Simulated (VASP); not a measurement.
# Cu12Cl in VASP: a series of runs

Cu12Cl is run at these levels: PBE; tasks: relaxation of the atoms.

Program: VASP 6.6.1. These are calculated values, not measurements. Logs are shortened: lines on timing, memory, paths and dates and some standing lists are left out, and cuts for length are marked.

## (1) The cell of the first run

The cell holds a slab with vacuum, 13 atoms: a = 5.132 Å, b = 5.132 Å, c = 19.622 Å, α = 90.00°, β = 90.00°, γ = 120.00°.

## (2) Relaxation of the atoms, PBE

INCAR

```
ALGO = Normal ; DIPOL = 0.5 0.5 0.326
EDIFF = 1E-6 ; EDIFFG = -0.025
ENCUT = 520 ; GGA = PE
IBRION = 2 ; IDIPOL = 3
ISIF = 2 ; ISMEAR = 0
KPAR = 4 ; LASPH = True
LCHARG = False ; LDIPOL = True
LREAL = False ; LWAVE = False
NELM = 60 ; NSW = 36
PREC = Accurate ; SIGMA = 0.1
```

KPOINTS

```
k-points
0
Gamma
  6 6 1
```

POSCAR

```
Cu12Cl
1.0
    5.1319544695      0.0000000000      0.0000000000
   -2.5659772347      4.4444029416      0.0000000000
    0.0000000000      0.0000000000     19.6215699677
Cu Cl
12 1
Selective dynamics
Direct
    0.3333333333      0.1666666667      0.2038572860  F F F
    0.3333333333      0.6666666667      0.2038572860  F F F
    0.8333333333      0.1666666667      0.2038572860  F F F
    0.8333333333      0.6666666667      0.2038572860  F F F
    0.1666666667      0.3333333333      0.3088787987  F F F
    0.1666666667      0.8333333333      0.3088787987  F F F
    0.6666666667      0.3333333333      0.3088787987  F F F
    0.6666666667      0.8333333333      0.3088787987  F F F
    0.0000000000      0.0000000000      0.4139103028  F F F
    0.0000000000      0.5000000000      0.4139103028  F F F
    0.5000000000      0.0000000000      0.4139103028  F F F
    0.5000000000      0.5000000000      0.4139103028  F F F
    0.0000000000      0.0000000000      0.5331668151  F F T
```

Potentials or basis: VASP PAW PBE potentials, release 64 (Cu, Cl).

On the command line:

```console
cat potpaw_PBE.64/Cu/POTCAR potpaw_PBE.64/Cl/POTCAR > POTCAR
mpirun -np 4 vasp_std > vasp.out
```

OUTCAR:

```text
EDIFF = 1E-6
   EDIFFG = -0.025
   ENCUT = 520
   GGA = PE
   IBRION = 2
   ISIF = 2
   ISMEAR = 0
   LASPH = True
   LREAL = False
   NELM = 60
   NSW = 36
   PREC = Accurate

 ion  position               nearest neighbor table
   1  0.333  0.167  0.204-   5 2.54   6 2.54   7 2.54   2 2.57   2 2.57   4 2.57   4 2.57   3 2.57
                             3 2.57
   2  0.333  0.667  0.204-   6 2.54   5 2.54   8 2.54   1 2.57   1 2.57   3 2.57   3 2.57   4 2.57
                             4 2.57
   3  0.833  0.167  0.204-   7 2.54   8 2.54   5 2.54   4 2.57   4 2.57   2 2.57   2 2.57   1 2.57
                             1 2.57
   4  0.833  0.667  0.204-   8 2.54   7 2.54   6 2.54   3 2.57   3 2.57   1 2.57   1 2.57   2 2.57
                             2 2.57
   5  0.167  0.333  0.309-   1 2.54   2 2.54   3 2.54   9 2.54  12 2.54  10 2.54   6 2.57   6 2.57
                             8 2.57   8 2.57   7 2.57   7 2.57
   6  0.167  0.833  0.309-   2 2.54   1 2.54   4 2.54  10 2.54  11 2.54   9 2.54   5 2.57   5 2.57
                             7 2.57   7 2.57   8 2.57   8 2.57
   7  0.667  0.333  0.309-   3 2.54   4 2.54   1 2.54  11 2.54  10 2.54  12 2.54   8 2.57   8 2.57
                             6 2.57   6 2.57   5 2.57   5 2.57
   8  0.667  0.833  0.309-   4 2.54   3 2.54   2 2.54  12 2.54   9 2.54  11 2.54   7 2.57   7 2.57
                             5 2.57   5 2.57   6 2.57   6 2.57
   9  0.000  0.000  0.414-  13 2.34   5 2.54   8 2.54   6 2.54  10 2.57  10 2.57  12 2.57  12 2.57
                            11 2.57  11 2.57
  10  0.000  0.500  0.414-   6 2.54   7 2.54   5 2.54   9 2.57   9 2.57  11 2.57  11 2.57  12 2.57
                            12 2.57
  11  0.500  0.000  0.414-   7 2.54   6 2.54   8 2.54  12 2.57  12 2.57  10 2.57  10 2.57   9 2.57
                             9 2.57
  12  0.500  0.500  0.414-   8 2.54   5 2.54   7 2.54  11 2.57  11 2.57   9 2.57   9 2.57  10 2.57
                            10 2.57
  13  0.000  0.000  0.533-   9 2.34

  LATTYP: Found a hexagonal cell.
 ALAT       =     5.1319544695
 C/A-ratio  =     3.8234107657

  Lattice vectors:

 A1 = (   5.1319544695,   0.0000000000,   0.0000000000)
 A2 = (  -2.5659772347,   4.4444029416,   0.0000000000)
 A3 = (   0.0000000000,   0.0000000000,  19.6215699677)

Analysis of symmetry for initial positions (statically):
=====================================================================
 Subroutine PRICEL returns:
 Original cell was already a primitive cell.

 Routine SETGRP: Setting up the symmetry group for a
 hexagonal supercell.

 Subroutine GETGRP returns: Found  6 space group operations
 (whereof  6 operations were pure point group operations)
 out of a pool of 24 trial point group operations.

The static configuration has the point symmetry C_3v.

Analysis of symmetry for dynamics (positions and initial velocities):
=====================================================================
 Subroutine PRICEL returns:
 Original cell was already a primitive cell.

 Routine SETGRP: Setting up the symmetry group for a
 hexagonal supercell.

 Subroutine GETGRP returns: Found  6 space group operations
 (whereof  6 operations were pure point group operations)
 out of a pool of 24 trial point group operations.

The dynamic configuration has the point symmetry C_3v.

Analysis of constrained symmetry for selective dynamics:
=====================================================================
 Subroutine PRICEL returns:
 Original cell was already a primitive cell.

 Routine SETGRP: Setting up the symmetry group for a
 hexagonal supercell.

 Subroutine GETGRP returns: Found  6 space group operations
 (whereof  6 operations were pure point group operations)
 out of a pool of 24 trial point group operations.

The constrained configuration has the point symmetry C_3v.

 Subroutine INISYM returns: Found  6 space group operations
 (whereof  6 operations are pure point group operations),
 and found     1 'primitive' translations

----------------------------------------------------------------------------------------

                                     Primitive cell

  volume of cell :     447.5381

  direct lattice vectors                    reciprocal lattice vectors
     5.131954470  0.000000000  0.000000000     0.194857535  0.112501051  0.000000000
    -2.565977235  4.444402942  0.000000000     0.000000000  0.225002101  0.000000000
[... 53 lines left out ...]

  Shift w.r.t. Gamma in fractional coordinates (k-lattice)
     0.000000000  0.000000000  0.000000000

 Subroutine IBZKPT returns following result:
 ===========================================

 Found      7 irreducible k-points:

 Following reciprocal coordinates:
            Coordinates               Weight
  0.000000  0.000000  0.000000      1.000000
  0.166667 -0.000000  0.000000      6.000000
  0.333333 -0.000000  0.000000      6.000000
  0.500000 -0.000000  0.000000      3.000000
  0.166667  0.166667  0.000000      6.000000
  0.333333  0.166667  0.000000     12.000000
  0.333333  0.333333  0.000000      2.000000
   k-points           NKPTS =      7   k-points in BZ     NKDIM =      7   number of bands    NBANDS=     83
   number of dos      NEDOS =    301   number of ions     NIONS =     13
   total plane-waves  NPLWV = 240000
   dimension x,y,z NGX =    40 NGY =   40 NGZ =  150
   dimension x,y,z NGXF=    80 NGYF=   80 NGZF=  300
   ions per type =              12   1
   NGX,Y,Z   is equivalent  to a cutoff of  12.96, 12.96, 12.71 a.u.
   NGXF,Y,Z  is equivalent  to a cutoff of  25.92, 25.92, 25.42 a.u.
 SYSTEM =  unknown system
   PREC   = accura    normal or accurate (medium, high low for compatibility)
   ISTART =      0    job   : 0-new  1-cont  2-samecut
   ICHARG =      2    charge: 1-file 2-atom 10-const
   ISPIN  =      1    spin polarized calculation?
   LNONCOLLINEAR =      F non collinear calculations
   LSORBIT =      F    spin-orbit coupling
   LASPH  =      T    aspherical Exc in radial PAW
   ENCUT  =  520.0 eV  38.22 Ry    6.18 a.u.   9.54  9.54 36.48*2*pi/ulx,y,z
   NELM   =     60;   NELMIN=  2; NELMDL= -5     # of ELM steps
   EDIFF  = 0.1E-05   stopping-criterion for ELM
   LREAL  =      F    real-space projection
   EDIFFG = -.3E-01   stopping-criterion for IOM
   NSW    =     36    number of steps for IOM
   IBRION =      2    ionic relax: 0-MD 1-quasi-New 2-CG
   NFREE  =      1    steps in history (QN), initial steepest desc. (CG)
   ISIF   =      2    stress and relaxation
   ISYM   =      2    0-nonsym 1-usesym 2-fastsym
   POTIM  = 0.5000    time-step for ionic-motion
   TEBEG  =    0.0;   TEEND  =   0.0 temperature during run
   PSTRESS=    0.0 pullay stress
   NELECT =     139.0000    total number of electrons
   NUPDOWN=      -1.0000    fix difference up-down
   EMIN   =  10.00;   EMAX   =-10.00  energy-range for DOS
   EFERMI =   0.00;   METHOD = LEGACY
   ISMEAR =     0;   SIGMA  =   0.10  broadening in eV -4-tet -1-fermi 0-gaus
   EFERMI_NEDOS =   21; number of points for ismear=-14 and -15
   IALGO  =     38    algorithm
   IMIX   =      4    mixing-type and parameters
     AMIX     =   0.40;   BMIX     =  1.00
     AMIX_MAG =   1.60;   BMIX_MAG =  1.00
  volume/ion in A,a.u.               =      34.43       232.32
  Fermi-wavevector in a.u.,A,eV,Ry     =   1.108672  2.095086 16.723652  1.229154
  Thomas-Fermi vector in A             =   2.245202
   LORBIT       =      0    0 simple, 1 ext, 2 COOP (PROOUT), +10 PAW based schemes
   GGA     = PE    functional components
   LHFCALC =     F    Hartree Fock is set to
   AEXX    =    0.0000 exact exchange contribution
   IVDW    =     0    specifies the selected vdW correction
   LEPSILON=     F    determine dielectric tensor
   LRPA    =     F    only Hartree local field effects (RPA)
 conjugate gradient relaxation of ions
 non-spin polarized calculation
 Gauss-broadening in eV      SIGMA  =   0.10
  energy-cutoff  :      520.00
  volume of cell :      447.54
 maximum number of plane-waves:     12109
 NGX is ok and might be reduce to    40

 dipolmoment           0.000000      0.000000     -0.053277 electrons x Angstroem

--------------------------------------- Ionic step        1  -------------------------------------------

 number of electron     139.0000026 magnetization

 Free energy of the ion-electron system (eV)
  ---------------------------------------------------
  ext. energy  EPLUGINS =         0.00000000
  ---------------------------------------------------
  free energy    TOTEN  =       -43.93441178 eV

  energy without entropy =      -43.88142923  energy(sigma->0) =      -43.90792051

------------------------ aborting loop because EDIFF is reached ----------------------------------------

  FORCE on cell =-STRESS in cart. coord.  units (eV):
  Direction    XX          YY          ZZ          XY          YZ          ZX
  --------------------------------------------------------------------------------------
  -------------------------------------------------------------------------------------
  Total       -2.5531612     -2.5531612     -2.2955940     -0.0000000      0.0000000     -0.0000000
  in kB       -9.1402662     -9.1402662     -8.2181806     -0.0000000      0.0000000     -0.0000000
  external PRESSURE =      -8.8329043 kB  Pullay stress =       0.0000000 kB
[... 128 lines left out ...]
--------------------------------------- Ionic step        4  -------------------------------------------

 number of electron     139.0000028 magnetization

 dipolmoment           0.000000      0.000000      0.170535 electrons x Angstroem

 Free energy of the ion-electron system (eV)
  ---------------------------------------------------
  ext. energy  EPLUGINS =         0.00000000
  ---------------------------------------------------
  free energy    TOTEN  =       -44.04892353 eV

  energy without entropy =      -44.00172710  energy(sigma->0) =      -44.02532532

 E-fermi :  -0.8320     XC(G=0):  -5.4097

 val. band max:       -0.8483205428   @ k =   0.1667  -0.0000   0.0000
 cond. band min:      -0.8075471508   @ k =   0.3333  -0.0000   0.0000
 fundamental gap:      0.0407733920
 Fermi energy:        -0.8320427603

 k-point     1 :       0.0000    0.0000    0.0000
  band No.  band energies     occupation
      1     -15.4532      2.00000
      2      -9.4244      2.00000
      3      -7.4446      2.00000
      4      -5.9672      2.00000
      5      -5.6032      2.00000
      6      -5.5535      2.00000
[... 577 lines left out ...]
     80       4.0089      0.00000
     81       5.1826      0.00000
 [bands above 81 left out]

------------------------ aborting loop because EDIFF is reached ----------------------------------------

 vacuum level on the upper side and lower side of the slab       (xc-potential included)         0.464        -0.865

  FORCE on cell =-STRESS in cart. coord.  units (eV):
  Direction    XX          YY          ZZ          XY          YZ          ZX
  --------------------------------------------------------------------------------------
  -------------------------------------------------------------------------------------
  Total       -2.2554087     -2.2554087      0.6550875     -0.0000000     -0.0000000      0.0000000
  in kB       -8.0743181     -8.0743181      2.3452003     -0.0000000     -0.0000000      0.0000000
  external PRESSURE =      -4.6011453 kB  Pullay stress =       0.0000000 kB
[... 28 lines left out ...]
  FREE ENERGIE OF THE ION-ELECTRON SYSTEM (eV)
  ---------------------------------------------------
  free  energy   TOTEN  =       -44.0489235336 eV

  energy  without entropy=      -44.0017270974  energy(sigma->0) =      -44.02532532

 reached required accuracy - stopping structural energy minimisation

 vacuum level on the upper side and lower side of the slab         5.104         3.737
```

It took 9.4 min on 4 MPI ranks of Intel Xeon 6975P-C (Granite Rapids), shared host; peak memory 0.69 GiB.

Results:

| Item | Value |
| --- | --- |
| Free energy | -44.0489 eV |
| Energy gained by relaxing | 8.8 meV/atom |
| Ionic steps | 4 |
| Band gap on the k mesh | zero (an odd number of electrons rules out a gap without spin polarisation) |

The path:
```tsv
step	energy change (eV)	largest force on free atoms (eV/Å)	pressure (GPa)
1	0.0000	1.2118	-0.88
2	-0.0619	0.8886	-0.75
3	-0.1145	0.0306	-0.46
4	-0.1145	0.0044	-0.46
```

Final structure:
```xyz
13
Lattice="5.1320 0.0000 0.0000 -2.5660 4.4444 0.0000 0.0000 0.0000 19.6216" Properties=species:S:1:pos:R:3 pbc="T T T"
Cu    1.2830    0.7407    4.0000
Cu    0.0000    2.9629    4.0000
Cu    3.8490    0.7407    4.0000
Cu    2.5660    2.9629    4.0000
Cu    0.0000    1.4815    6.0607
Cu   -1.2830    3.7037    6.0607
Cu    2.5660    1.4815    6.0607
Cu    1.2830    3.7037    6.0607
Cu    0.0000    0.0000    8.1216
Cu   -1.2830    2.2222    8.1216
Cu    2.5660    0.0000    8.1216
Cu    1.2830    2.2222    8.1216
Cl    0.0000    0.0000   10.2942
```

Levels at points of the mesh, in eV from the Fermi level:
```tsv
k point	band 67	band 68	band 69	band 70	band 71	band 72
(0.00, 0.00, 0.00)	-0.80	0.04	0.16	0.16	1.01	1.16
(0.50, 0.00, 0.00)	-1.30	-0.99	-0.04	0.03	0.63	0.87
```

With open d or f shells a metallic result of PBE can be an artefact of self-interaction; +U or a hybrid may open a gap.

## (3) Relaxation of the atoms, PBE

INCAR

```
  PREC = Accurate
  ENCUT = 520
  EDIFF = 1E-6
  ISMEAR = 0
  SIGMA = 0.1
  LREAL = False
  LASPH = True
  NELM = 80
  ALGO = Normal
  ISIF = 2
  LWAVE = False
  LCHARG = False
  LDIPOL = True
  IDIPOL = 3
  DIPOL = 0.5 0.5 0.323
  GGA = PE
  IBRION = 2
  NSW = 36
  EDIFFG = -0.025
  KPAR = 4
```

KPOINTS

```
regular mesh
0
Gamma
  6 6 1
```

Changes to POSCAR since step 2:

```diff
@@ -21,2 +21,2 @@
     0.5000000000      0.5000000000      0.4139103028  F F F
-    0.0000000000      0.0000000000      0.5331668151  F F T
+    0.1666666667      0.3333333333      0.4987746573  F F T
```

Potentials or basis: VASP PAW PBE potentials, release 64 (Cu, Cl).

On the command line:

```console
cat potpaw_PBE.64/Cu/POTCAR potpaw_PBE.64/Cl/POTCAR > POTCAR
mpirun -np 4 vasp_std > vasp.out
```

It took 7.6 min on 4 MPI ranks of Intel Xeon 6975P-C (Granite Rapids), shared host; peak memory 0.68 GiB.

The run converged. Its results:

```
Free energy               : -44.4595 eV
Energy gained by relaxing : 14.2 meV/atom
Ionic steps               : 4
Band gap on the k mesh    : zero (an odd number of electrons rules out a gap without spin polarisation)
```

Step by step:
| step | energy change (eV) | largest force on free atoms (eV/Å) | pressure (GPa) |
| --- | --- | --- | --- |
| 1 | 0.0000 | 1.8782 | 0.50 |
| 2 | -0.1275 | 0.9722 | 0.13 |
| 3 | -0.1845 | 0.0900 | -0.31 |
| 4 | -0.1852 | 0.0084 | -0.28 |

Final structure:
```
CELL_PARAMETERS angstrom
5.13195 0.00000 0.00000
-2.56598 4.44440 0.00000
0.00000 0.00000 19.62157
ATOMIC_POSITIONS crystal
Cu 0.33333 0.16667 0.20386
Cu 0.33333 0.66667 0.20386
Cu 0.83333 0.16667 0.20386
Cu 0.83333 0.66667 0.20386
Cu 0.16667 0.33333 0.30888
Cu 0.16667 0.83333 0.30888
Cu 0.66667 0.33333 0.30888
Cu 0.66667 0.83333 0.30888
Cu 0.00000 0.00000 0.41391
Cu 0.00000 0.50000 0.41391
Cu 0.50000 0.00000 0.41391
Cu 0.50000 0.50000 0.41391
Cl 0.16667 0.33333 0.50986
```

Levels at points of the mesh, in eV from the Fermi level:
| k point | band 67 | band 68 | band 69 | band 70 | band 71 | band 72 | band 73 | band 74 |
| --- | --- | --- | --- | --- | --- | --- | --- | --- |
| (0.00, 0.00, 0.00) | -0.99 | 0.04 | 0.04 | 0.05 | 0.70 | 1.18 | 1.18 | 1.45 |
| (0.50, 0.00, 0.00) | -1.31 | -0.92 | 0.01 | 0.03 | 0.79 | 0.83 | 1.32 | 1.68 |

With open d or f shells a metallic result of PBE can be an artefact of self-interaction; +U or a hybrid may open a gap.

## (4) Relaxation of the atoms, PBE

INCAR

```
SYSTEM = Cu12Cl
PREC = Accurate
ENCUT = 520
EDIFF = 1E-6
ISMEAR = 0
SIGMA = 0.1
LREAL = .False.
LASPH = .True.
NELM = 60
ALGO = Normal
ISIF = 2
LWAVE = .False.
LCHARG = .False.
LDIPOL = .True.
IDIPOL = 3
DIPOL = 0.5 0.5 0.323
GGA = PE
IBRION = 2
NSW = 36
EDIFFG = -0.025
KPAR = 4
```

KPOINTS

```
Automatic mesh
0
Gamma
  6 6 1
  0 0 0
```

Changes to POSCAR since step 3:

```diff
@@ -21,2 +21,2 @@
     0.5000000000      0.5000000000      0.4139103028  F F F
-    0.1666666667      0.3333333333      0.4987746573  F F T
+    0.3333333333      0.1666666667      0.4987746573  F F T
```

On the command line:

```console
cat potpaw_PBE.64/Cu/POTCAR potpaw_PBE.64/Cl/POTCAR > POTCAR
mpirun -np 4 vasp_std > vasp.out
```

Run time: 8.8 min. Hardware: 4 MPI ranks of Intel Xeon 6975P-C (Granite Rapids), shared host; peak memory 0.68 GiB.

Results (log left out):

- Free energy: -44.4575 eV
- Energy gained by relaxing: 13.9 meV/atom
- Ionic steps: 4
- Band gap on the k mesh: zero (an odd number of electrons rules out a gap without spin polarisation)

The path:
```csv
step,energy change (eV),largest force on free atoms (eV/Å),pressure (GPa)
1,0.0000,1.8430,0.53
2,-0.1233,0.9656,0.16
3,-0.1801,0.0848,-0.29
4,-0.1807,0.0161,-0.25
```

Final structure:
```xyz
13
Lattice="5.1320 0.0000 0.0000 -2.5660 4.4444 0.0000 0.0000 0.0000 19.6216" Properties=species:S:1:pos:R:3 pbc="T T T"
Cu    1.2830    0.7407    4.0000
Cu    0.0000    2.9629    4.0000
Cu    3.8490    0.7407    4.0000
Cu    2.5660    2.9629    4.0000
Cu    0.0000    1.4815    6.0607
Cu   -1.2830    3.7037    6.0607
Cu    2.5660    1.4815    6.0607
Cu    1.2830    3.7037    6.0607
Cu    0.0000    0.0000    8.1216
Cu   -1.2830    2.2222    8.1216
Cu    2.5660    0.0000    8.1216
Cu    1.2830    2.2222    8.1216
Cl    1.2830    0.7407   10.0035
```

Levels at points of the mesh, in eV from the Fermi level:
```
           k point  band 68  band 69  band 70  band 71  band 72  band 73
(0.00, 0.00, 0.00)     0.02     0.13     0.13     0.63     1.16     1.16
(0.50, 0.00, 0.00)    -0.92     0.00     0.01     0.78     0.83     1.32
```

With open d or f shells a metallic result of PBE can be an artefact of self-interaction; +U or a hybrid may open a gap.

## (5) Overview

```tsv
cell	gap on the mesh (eV)
atoms relaxed, atomic positions A	none
atoms relaxed, atomic positions B	none
atoms relaxed, atomic positions C	none
```

Alike in all rows: task relaxation of the atoms; level PBE; potentials or basis VASP PAW PBE potentials, release 64 (Cu, Cl); no spin polarisation; k mesh 6 × 6 × 1; cutoff (eV) 520; smearing gaussian 0.1 eV.

Total energies depend on the potentials used, so only differences within one code and one set of settings carry meaning.

The gap in the log of VASP goes by the Fermi energy; the results here count the filled bands.